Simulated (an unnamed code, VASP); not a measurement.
MgO: VASP beside the unnamed code

```
Mg O
1.0
     0.00000    2.10419    2.10419
     2.10419    0.00000    2.10419
     2.10419    2.10419    0.00000
Mg O
1 1
Direct
  0.00000 0.00000 0.00000
  0.50000 0.50000 0.50000
```

Alike in both runs: functional PBE; dispersion D3(BJ); k mesh 10 × 10 × 10; occupations gaussian, width 0.02 eV; no spin polarisation.

The unnamed code relaxed the structure, and its values are those at the end. VASP's run is a single point on that final structure, the one shown.

```csv
,VASP,unnamed code
version,VASP 6.6.1,unnamed code
potentials or method,"VASP PAW PBE potentials, release 64 (Mg_sv, O)","scalar-relativistic, plane waves, PAW"
plane-wave cutoff (eV),840,420
valence electrons in the cell,16,16
```

```csv
,VASP,unnamed code,unnamed code less VASP
gap on the k mesh at the Fermi level (eV),4.77,4.77,+0.007
least direct gap on the mesh (eV),4.77,4.77,+0.007
pressure (GPa),0.0,0.0,-0.02
```

Run times:

|  | VASP | unnamed code |
| --- | --- | --- |
| wall time | not given | 2.2 s |
| run on | 1 core | 4 threads |
| processor | Intel Xeon Platinum 8259CL (Skylake/Cascade Lake) | Arm Neoverse V1 |
| launch command | `mpirun -np 1 vasp_std > vasp.out` | `dft run input.yaml --threads 4 --pin off --max-ram 11264MiB --backend cpu --events-out ev --progress --plain --runs-dir out` |

Each run was timed once on a shared host, so it is rough. The unnamed code's time covers its whole relaxation, of 6 steps. The unnamed code was a development build.
